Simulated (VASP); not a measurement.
Input of a VASP 6.6.1 run:

Contents of INCAR:

```
SYSTEM = BeAgH3
ALGO = Normal ; EDIFF = 1E-6
ENCUT = 600 ; GGA = PS
GGA_COMPAT = .FALSE. ; ISIF = 2
ISMEAR = 0 ; LASPH = .TRUE.
LCHARG = .FALSE. ; LREAL = .FALSE.
LWAVE = .FALSE. ; NBANDS = 16
NELM = 120 ; PREC = Accurate
SIGMA = 0.05
```

KPOINTS

```
k-points
0
G
  6 6 6
  0 0 0
```

File POSCAR:

```
BeAgH3
1.0
    3.4697763341      0.0000000000      0.0000000000
    0.0000000000      3.4697763341      0.0000000000
    0.0000000000      0.0000000000      3.4697763341
Ag Be H
1 1 3
Direct
    0.0000000000      0.0000000000      0.0000000000
    0.5000000000      0.5000000000      0.5000000000
    0.5000000000      0.5000000000      0.0000000000
    0.5000000000      0.0000000000      0.5000000000
    0.0000000000      0.5000000000      0.5000000000
```

Potentials or basis: VASP PAW PBE potentials, release 64 (Ag, Be, H).

Run with:

```sh
$ cat potpaw_PBE.64/Ag/POTCAR potpaw_PBE.64/Be/POTCAR potpaw_PBE.64/H/POTCAR > POTCAR
$ mpirun -np 1 vasp_std > vasp.out
```

Question: Estimate the band gap on the k mesh.

Answer: Zero (bands 8 and 9 overlap by 0.34 eV).

Question: Estimate the pressure.

Answer: -7.8 GPa.

Caveat: the cell stands under tension; the PAW data sets were made with another functional, which shifts forces and pressure a little.

The PBEsol single point behind this (5 atoms in its input) took 37 s (wall time) on one MPI rank of Intel Xeon 8481C. The host was shared with other jobs.
